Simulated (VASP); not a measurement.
Set up this calculation in VASP 6.6.1, as the native input.

| Item | Value |
| --- | --- |
| Task | relaxation of cell and atoms |
| Functional | PBE |
| Potentials or basis | VASP PAW PBE potentials, release 64 (Cr_pv) |
| Cutoff | 600 eV |
| k mesh | 24 × 24 × 24 |
| Occupations | gaussian, width 0.1 eV |
| Spin | no spin polarisation |
| Dipole correction | no |
| Further INCAR settings | ALGO = Normal; EDIFF = 1e-07; IBRION = 2; EDIFFG = -0.01; NSW = 100; ISIF = 3 |

The structure of Cr lies in POSCAR:

```
Cr
1.0
    2.3456889416      0.0000000000      0.0000000000
    0.0000000000      2.3456889416      0.0000000000
    0.0000000000      0.0000000000      2.3456889416
Cr
1
Direct
    0.0000000000      0.0000000000      0.0000000000
```

This isn't the form of Cr at room conditions, which is bcc.

One way to write it, as run:

INCAR

```
PREC = Accurate ; ENCUT = 600
EDIFF = 1E-7 ; ISMEAR = 0
SIGMA = 0.1 ; LREAL = F
LASPH = T ; NELM = 60
ALGO = Normal ; ISIF = 3
LWAVE = F ; LCHARG = F
GGA = PE ; IBRION = 2
NSW = 100 ; EDIFFG = -0.01
```

KPOINTS

```
Automatic mesh
0
Gamma
  24 24 24
```

Potentials or basis: VASP PAW PBE potentials, release 64 (Cr_pv).

Command:

```sh
$ cat potpaw_PBE.64/Cr_pv/POTCAR > POTCAR
$ mpirun -np 1 vasp_std > vasp.out
```

It gave:

| Property | Result |
| --- | --- |
| Relaxed volume | 12.79 Å³/atom |
| Relaxed cell | a = 2.339 Å, b = 2.339 Å, c = 2.339 Å, α = 90.00°, β = 90.00°, γ = 90.00° |
| Space group after relaxing (to 0.1 Å) | Pm-3m (No. 221) |
| Energy gained by relaxing | 0.6 meV/atom |
| Ionic steps | 3 |
| Pressure after relaxing | 0.0 GPa |
| Band gap on the k mesh | zero (bands 6 and 7 overlap by 1.76 eV) |

Caveat: the run has no spin polarisation.

Wall time 3 min on 1 thread of Intel Xeon 8259CL, with other jobs on the host, peak memory 0.19 GiB.
